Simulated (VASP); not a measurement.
A run of VASP 6.6.1 is set up as follows.

File INCAR:

```
PREC = Accurate
ENCUT = 500
EDIFF = 1E-6
ISMEAR = 0
SIGMA = 0.01
LREAL = F
LASPH = T
NELM = 120
ALGO = Normal
ISIF = 2
LWAVE = F
LCHARG = F
NBANDS = 28
GGA_COMPAT = F
```

KPOINTS

```
Automatic mesh
0
Gamma
  4 4 4
```

Contents of POSCAR:

```
SnPbSe2
1.0
    2.1573117000      1.2455244900      7.0447185000
   -2.1573117000      1.2455244900      7.0447185000
    0.0000000000     -2.4910489800      7.0447185000
Sn Pb Se
1 1 2
Direct
    0.5000000000      0.5000000000      0.5000000000
    0.0000000000      0.0000000000      0.0000000000
    0.7525598000      0.7525598000      0.7525598000
    0.2474402000      0.2474402000      0.2474402000
```

Potentials or basis: VASP PAW LDA potentials, release 64 (Sn_d, Pb_d, Se).

The run is started by

```bash
$ cat potpaw_LDA.64/Sn_d/POTCAR potpaw_LDA.64/Pb_d/POTCAR potpaw_LDA.64/Se/POTCAR > POTCAR
$ mpirun -np 1 vasp_std > vasp.out
```

(1) Estimate the pressure.

(2) What does it give for the band gap on the k mesh?

Answers

(1) -3.9 GPa.

(2) 0.14 eV.

Caveat: the k points lie up to 0.43 Å⁻¹ apart; spin-orbit coupling is left out, which moves the levels of the heavy elements.

The LDA single point behind this (4 atoms in its input) took 93 s of wall time on one MPI rank of Intel Xeon 8481C. The host was shared with other jobs, which can slow a run.
